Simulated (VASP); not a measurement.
Write the native input for VASP 6.6.1 that does the following.

| Property | Result |
| --- | --- |
| Task | single point |
| Functional | PBEsol |
| Potentials or basis | VASP PAW PBE potentials, release 64 (Si, Ta_pv) |
| Cutoff | 520 eV |
| k mesh | 8 × 5 × 1 |
| Occupations | gaussian, width 0.1 eV |
| Spin | no spin polarisation |
| Dipole correction | yes |
| Further INCAR settings | LREAL = Auto; ALGO = Normal; EDIFF = 1e-06; NBANDS = 138 |

The structure of TaSi2 lies in POSCAR:

```
TaSi2
1.0
    4.7608595337      0.0000000000      0.0000000000
   -2.3804297668      7.7445234437      0.0000000000
    0.0000000000      0.0000000000     28.3531412845
Si Ta
24 12
Direct
    0.5315724046      0.0791182738      0.2664607798
    0.9898038590      0.4548779045      0.2848990754
    0.6713671132      0.8781518664      0.3188391713
    0.6219184748      0.2553538669      0.3395729503
    0.2488671571      0.9699912558      0.3645203145
    0.0816481838      0.6423952752      0.3670191935
    0.1817004926      0.3602799252      0.3871986595
    0.6049604713      0.7343684575      0.4040171376
    0.3216944542      0.1645519535      0.4477763098
    0.2706944121      0.5405133371      0.4662139280
    0.8889774954      0.2550163059      0.4871060685
    0.7217312236      0.9262696271      0.4886635585
    0.8205657195      0.6409282750      0.5108120442
    0.2492290532      0.0161522201      0.5288664110
    0.9632277075      0.4448895331      0.5712317936
    0.9111651360      0.8247052463      0.5897763747
    0.5356220199      0.5398229396      0.6111762421
    0.3698205629      0.2095677517      0.6131273483
    0.4697834807      0.9252802327      0.6361181151
    0.8964185868      0.3015415953      0.6544086029
    0.6135537540      0.7266346708      0.6976768682
    0.5495171628      0.1039659977      0.7116071265
    0.1438638681      0.7890104190      0.7324183768
   -0.0189700169      0.4753636780      0.7334904048
    0.1299945943      0.7852969793      0.2869510477
    0.0793670163      0.1633729898      0.3064118265
    0.5271612039      0.5482609912      0.3246926945
    0.7860560017      0.0706636127      0.4047403152
    0.7228513451      0.4497613978      0.4271820422
    0.1630054892      0.8295752686      0.4476438696
    0.4243390882      0.3503246632      0.5287867387
    0.3657867211      0.7312001909      0.5497780266
    0.8061518064      0.1112555662      0.5702635432
    0.0748783329      0.6352158002      0.6487066606
    0.0088922964      0.0113498003      0.6733487121
    0.4441784259      0.3977623268      0.6924104674
```

One way to write it, as run:

INCAR

```
ALGO = Normal
DIPOL = 0.5 0.5 0.502
EDIFF = 1E-6
ENCUT = 520
GGA = PS
IDIPOL = 3
ISIF = 2
ISMEAR = 0
LASPH = True
LCHARG = True
LDIPOL = True
LELF = True
LREAL = Auto
LUSENCCL = False
LVACPOTAV = True
LVHAR = True
LWAVE = False
NBANDS = 138
NELM = 80
PREC = Accurate
SIGMA = 0.1
```

KPOINTS

```
k-points
0
Gamma
  8 5 1
```

Potentials or basis: VASP PAW PBE potentials, release 64 (Si, Ta_pv).

The run is started by

```console
$ cat potpaw_PBE.64/Si/POTCAR potpaw_PBE.64/Ta_pv/POTCAR > POTCAR
$ mpirun -np 1 vasp_std > vasp.out
```

It gave:

| Item | Value |
| --- | --- |
| Largest force | 0.023 eV/Å |
| Band gap on the k mesh | zero (bands 114 and 115 overlap by 0.35 eV) |

Caveat: the PAW data sets were made with another functional, which shifts forces and pressure a little; spin-orbit coupling is left out, which moves the levels of the heavy elements.

It took 20 min on 1 × NVIDIA H100 80GB with 1 thread of AMD EPYC 7R13 Processor (Zen 3) (shared host), peak memory 2.9 GiB.
